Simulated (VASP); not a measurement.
# NbRu (P4/mmm) in VASP: electric field gradients with LDA

Aim: the electric field gradients of NbRu with LDA.

All numbers are computed with VASP 6.6.1; they aren't measurements. Logs are shortened: lines on timing, memory, paths and dates and some standing lists are left out, and cuts for length are marked.

## Step 1: The cell of the first run

The structure is tetragonal, space group P4/mmm (No. 123). The conventional cell has a = 3.007 Å, b = 3.007 Å, c = 3.363 Å, α = 90.00°, β = 90.00°, γ = 90.00°. Within 3.6 Å of Nb (site symmetry 4/mmm) lie 8 Ru at 2.71 Å and 6 Nb at 3.01 to 3.36 Å. Within 3.6 Å of Ru (site symmetry 4/mmm) lie 8 Nb at 2.71 Å and 6 Ru at 3.01 to 3.36 Å.

## Step 2: Electric field gradients, LDA

The input, INCAR:

```
  PREC = Accurate
  ENCUT = 400
  EDIFF = 1E-8
  ISMEAR = -1
  SIGMA = 0.15
  LREAL = F
  LASPH = T
  NELM = 120
  ALGO = Normal
  ISIF = 2
  LWAVE = F
  LCHARG = F
  LEFG = T
  NBANDS = 20
  GGA_COMPAT = F
```

The input, KPOINTS:

```
regular mesh
0
Gamma
  14 14 12
```

The input, POSCAR:

```
NbRu
1.0
    3.0072575248      0.0000000000      0.0000000000
    0.0000000000      3.0072575248      0.0000000000
    0.0000000000      0.0000000000      3.3625534868
Nb Ru
1 1
Direct
    0.0000000000      0.0000000000      0.0000000000
    0.5000000000      0.5000000000      0.5000000000
```

Potentials or basis: VASP PAW LDA potentials, release 64 (Nb_sv, Ru_pv).

The run is started by

```bash
$ cat potpaw_LDA.64/Nb_sv/POTCAR potpaw_LDA.64/Ru_pv/POTCAR > POTCAR
$ mpirun -np 1 vasp_std > vasp.out
```

OUTCAR:

```text
PREC = Accurate
   ENCUT = 400
   EDIFF = 1E-8
   ISMEAR = -1
   LREAL = F
   LASPH = T
   NELM = 120
   ISIF = 2

 ion  position               nearest neighbor table
   1  0.000  0.000  0.000-   2 2.71   2 2.71   2 2.71   2 2.71   2 2.71   2 2.71   2 2.71   2 2.71

   2  0.500  0.500  0.500-   1 2.71   1 2.71   1 2.71   1 2.71   1 2.71   1 2.71   1 2.71   1 2.71

  LATTYP: Found a simple tetragonal cell.
 ALAT       =     3.0072575248
 C/A-ratio  =     1.1181461711

  Lattice vectors:

 A1 = (   3.0072575248,   0.0000000000,   0.0000000000)
 A2 = (   0.0000000000,   3.0072575248,   0.0000000000)
 A3 = (   0.0000000000,   0.0000000000,   3.3625534868)

Analysis of symmetry for initial positions (statically):
=====================================================================
 Subroutine PRICEL returns:
 Original cell was already a primitive cell.

 Routine SETGRP: Setting up the symmetry group for a
 simple tetragonal supercell.

 Subroutine GETGRP returns: Found 16 space group operations
 (whereof 16 operations were pure point group operations)
 out of a pool of 16 trial point group operations.

The static configuration has the point symmetry D_4h.

Analysis of symmetry for dynamics (positions and initial velocities):
=====================================================================
 Subroutine PRICEL returns:
 Original cell was already a primitive cell.

 Routine SETGRP: Setting up the symmetry group for a
 simple tetragonal supercell.

 Subroutine GETGRP returns: Found 16 space group operations
 (whereof 16 operations were pure point group operations)
 out of a pool of 16 trial point group operations.

The dynamic configuration has the point symmetry D_4h.

 Subroutine INISYM returns: Found 16 space group operations
 (whereof 16 operations are pure point group operations),
 and found     1 'primitive' translations

----------------------------------------------------------------------------------------

                                     Primitive cell

  volume of cell :      30.4096

  direct lattice vectors                    reciprocal lattice vectors
     3.007257525  0.000000000  0.000000000     0.332528888  0.000000000  0.000000000
     0.000000000  3.007257525  0.000000000     0.000000000  0.332528888  0.000000000
     0.000000000  0.000000000  3.362553487     0.000000000  0.000000000  0.297393039

  length of vectors
     3.007257525  3.007257525  3.362553487     0.332528888  0.332528888  0.297393039

  position of ions in fractional coordinates (direct lattice)
     0.000000000  0.000000000  0.000000000
     0.500000000  0.500000000  0.500000000

  ion indices of the primitive-cell ions
   primitive index   ion index
                 1           1
                 2           2

----------------------------------------------------------------------------------------

 KPOINTS: regular mesh

Automatic generation of k-mesh.
 Grid dimensions read from file:
 generate k-points for:   14   14   12

 Generating k-lattice:

  Cartesian coordinates                     Fractional coordinates (reciprocal lattice)
     0.023752063  0.000000000  0.000000000     0.071428571  0.000000000  0.000000000
     0.000000000  0.023752063  0.000000000     0.000000000  0.071428571  0.000000000
     0.000000000  0.000000000  0.024782753     0.000000000  0.000000000  0.083333333

  Length of vectors
     0.023752063  0.023752063  0.024782753

  Shift w.r.t. Gamma in fractional coordinates (k-lattice)
     0.000000000  0.000000000  0.000000000

 Subroutine IBZKPT returns following result:
 ===========================================

 Found    252 irreducible k-points:

 Following reciprocal coordinates:
            Coordinates               Weight
  0.000000  0.000000  0.000000      1.000000
  0.071429  0.000000  0.000000      4.000000
  0.142857  0.000000  0.000000      4.000000
  0.214286  0.000000  0.000000      4.000000
  0.285714  0.000000  0.000000      4.000000
  0.357143  0.000000  0.000000      4.000000
[... 16 lines left out ...]
  0.285714  0.214286  0.000000      8.000000
  0.357143  0.214286  0.000000      8.000000
 [... further k-points ...]
   k-points           NKPTS =    252   k-points in BZ     NKDIM =    252   number of bands    NBANDS=     20
   number of dos      NEDOS =    301   number of ions     NIONS =      2
   total plane-waves  NPLWV =   9600
   dimension x,y,z NGX =    20 NGY =   20 NGZ =   24
   dimension x,y,z NGXF=    40 NGYF=   40 NGZF=   48
   ions per type =               1   1
   NGX,Y,Z   is equivalent  to a cutoff of  11.06, 11.06, 11.87 a.u.
   NGXF,Y,Z  is equivalent  to a cutoff of  22.11, 22.11, 23.73 a.u.
 SYSTEM =  unknown system
   PREC   = accura    normal or accurate (medium, high low for compatibility)
   ISTART =      0    job   : 0-new  1-cont  2-samecut
   ICHARG =      2    charge: 1-file 2-atom 10-const
   ISPIN  =      1    spin polarized calculation?
   LNONCOLLINEAR =      F non collinear calculations
   LSORBIT =      F    spin-orbit coupling
   LASPH  =      T    aspherical Exc in radial PAW
   ENCUT  =  400.0 eV  29.40 Ry    5.42 a.u.   4.90  4.90  5.48*2*pi/ulx,y,z
   NELM   =    120;   NELMIN=  2; NELMDL= -5     # of ELM steps
   EDIFF  = 0.1E-07   stopping-criterion for ELM
   LREAL  =      F    real-space projection
   EDIFFG = 0.1E-06   stopping-criterion for IOM
   NSW    =      0    number of steps for IOM
   IBRION =     -1    ionic relax: 0-MD 1-quasi-New 2-CG
   NFREE  =      0    steps in history (QN), initial steepest desc. (CG)
   ISIF   =      2    stress and relaxation
   ISYM   =      2    0-nonsym 1-usesym 2-fastsym
   POTIM  = 0.5000    time-step for ionic-motion
   TEBEG  =    0.0;   TEEND  =   0.0 temperature during run
   PSTRESS=    0.0 pullay stress
   NELECT =      27.0000    total number of electrons
   NUPDOWN=      -1.0000    fix difference up-down
   EMIN   =  10.00;   EMAX   =-10.00  energy-range for DOS
   EFERMI =   0.00;   METHOD = LEGACY
   ISMEAR =    -1;   SIGMA  =   0.15  broadening in eV -4-tet -1-fermi 0-gaus
   EFERMI_NEDOS =   21; number of points for ismear=-14 and -15
   IALGO  =     38    algorithm
   IMIX   =      4    mixing-type and parameters
     AMIX     =   0.40;   BMIX     =  1.00
     AMIX_MAG =   1.60;   BMIX_MAG =  1.00
  volume/ion in A,a.u.               =      15.20       102.61
  Fermi-wavevector in a.u.,A,eV,Ry     =   1.573473  2.973433 33.685536  2.475817
  Thomas-Fermi vector in A             =   2.674752
   LORBIT       =      0    0 simple, 1 ext, 2 COOP (PROOUT), +10 PAW based schemes
   GGA     = CA    functional components
   LHFCALC =     F    Hartree Fock is set to
   AEXX    =    0.0000 exact exchange contribution
   IVDW    =     0    specifies the selected vdW correction
   LEPSILON=     F    determine dielectric tensor
   LRPA    =     F    only Hartree local field effects (RPA)
 non-spin polarized calculation
  energy-cutoff  :      400.00
  volume of cell :       30.41
 maximum number of plane-waves:       566
 NGX is ok and might be reduce to    20

 number of electron      26.9999993 magnetization

 Free energy of the ion-electron system (eV)
  ---------------------------------------------------
  ext. energy  EPLUGINS =         0.00000000
  ---------------------------------------------------
  free energy    TOTEN  =       -22.35689427 eV

  energy without entropy =      -22.20064463  energy(sigma->0) =      -22.27876945

 E-fermi :  12.8513     XC(G=0): -13.6603

 val. band max:       12.8493128141   @ k =   0.0714   0.0714   0.5000
 cond. band min:      12.8685506178   @ k =   0.3571   0.0714   0.0000
 fundamental gap:      0.0192378037
 Fermi energy:        12.8512712740

 k-point     1 :       0.0000    0.0000    0.0000
  band No.  band energies     occupation
      1     -42.1165      2.00000
      2     -29.8463      2.00000
      3     -29.7492      2.00000
      4     -29.7492      2.00000
      5     -18.2413      2.00000
      6     -18.0466      2.00000
[... 12 lines left out ...]
     19      19.9389      0.00000
     20      22.8541      0.00000

 k-point     2 :       0.0714    0.0000    0.0000
  band No.  band energies     occupation
      1     -42.1138      2.00000
      2     -29.8447      2.00000
      3     -29.7579      2.00000
      4     -29.7480      2.00000
      5     -18.2407      2.00000
      6     -18.0808      2.00000
[... 498 lines left out ...]
 k-point    24 :       0.3571    0.2143    0.0000
  band No.  band energies     occupation
      1     -42.0465      2.00000
      2     -29.8903      2.00000
      3     -29.8124      2.00000
      4     -29.8076      2.00000
      5     -18.5411      2.00000
      6     -18.2486      2.00000
[... 12 lines left out ...]
     19      19.5677      0.00000
     20      23.1511      0.00000

 [... further k-points ...]

------------------------ aborting loop because EDIFF is reached ----------------------------------------

  FORCE on cell =-STRESS in cart. coord.  units (eV):
  Direction    XX          YY          ZZ          XY          YZ          ZX
  --------------------------------------------------------------------------------------
  -------------------------------------------------------------------------------------
  Total       -0.0682597     -0.0682597     -0.0765360      0.0000000      0.0000000     -0.0000000
  in kB       -3.5963735     -3.5963735     -4.0324199      0.0000000      0.0000000     -0.0000000
  external PRESSURE =      -3.7417223 kB  Pullay stress =       0.0000000 kB

 VOLUME and BASIS-vectors are now :
 -----------------------------------------------------------------------------
  energy-cutoff  :      400.00
  volume of cell :       30.41
      direct lattice vectors                 reciprocal lattice vectors
     3.007257525  0.000000000  0.000000000     0.332528888  0.000000000  0.000000000
     0.000000000  3.007257525  0.000000000     0.000000000  0.332528888  0.000000000
     0.000000000  0.000000000  3.362553487     0.000000000  0.000000000  0.297393039

 POSITION                                       TOTAL-FORCE (eV/Angst)
 -----------------------------------------------------------------------------------
      0.00000      0.00000      0.00000         0.000000      0.000000      0.000000
      1.50363      1.50363      1.68128         0.000000      0.000000      0.000000
 -----------------------------------------------------------------------------------
    total drift:                               -0.000000      0.000000      0.000000

  FREE ENERGIE OF THE ION-ELECTRON SYSTEM (eV)
  ---------------------------------------------------
  free  energy   TOTEN  =       -22.3568942709 eV

  energy  without entropy=      -22.2006446293  energy(sigma->0) =      -22.27876945

 Electric field gradients (V/A^2)
---------------------------------------------------------------------
 ion       V_xx      V_yy      V_zz      V_xy      V_xz      V_yz
---------------------------------------------------------------------
   1      -0.329    -0.329     0.658     0.000    -0.000     0.000
   2     -22.525   -22.525    45.050    -0.000     0.000    -0.000
---------------------------------------------------------------------

 Electric field gradients after diagonalization (V/A^2)
 (convention: |V_zz| > |V_xx| > |V_yy|)
----------------------------------------------------------------------
 ion       V_xx      V_yy      V_zz     asymmetry (V_yy - V_xx)/ V_zz
----------------------------------------------------------------------
   1      -0.329    -0.329     0.658       0.000
   2     -22.525   -22.525    45.050       0.000
----------------------------------------------------------------------

           NMR quadrupolar parameters

 Cq : quadrupolar parameter    Cq=e*Q*V_zz/h
 eta: asymmetry parameters     (V_yy - V_xx)/ V_zz
 Q  : nuclear electric quadrupole moment in mb (millibarn)
----------------------------------------------------------------------
 ion       Cq(MHz)       eta       Q (mb)
----------------------------------------------------------------------
   1       0.002       0.000       1.000
   2       0.109       0.000       1.000
----------------------------------------------------------------------
```

Run time: 86 s. Hardware: 1 thread of Intel Xeon (Emerald Rapids), shared host; peak memory 0.2 GiB.

Results:

- Free energy: -22.3569 eV
- Pressure: -0.4 GPa
- Band gap on the k mesh: zero (an odd number of electrons rules out a gap without spin polarisation)
- Largest electric field gradient by atom: Nb +0.7; Ru +45.0 V/Å²

Electric field gradients, principal values (V/Å²):
```tsv
atom	least	middle	greatest (by size)
1 Nb	-0.329	-0.329	0.658
2 Ru	-22.525	-22.525	45.050
```

Caveat: without QUAD_EFG the Cq values of the log hold for a quadrupole moment of 1 mb, not for the nuclei.
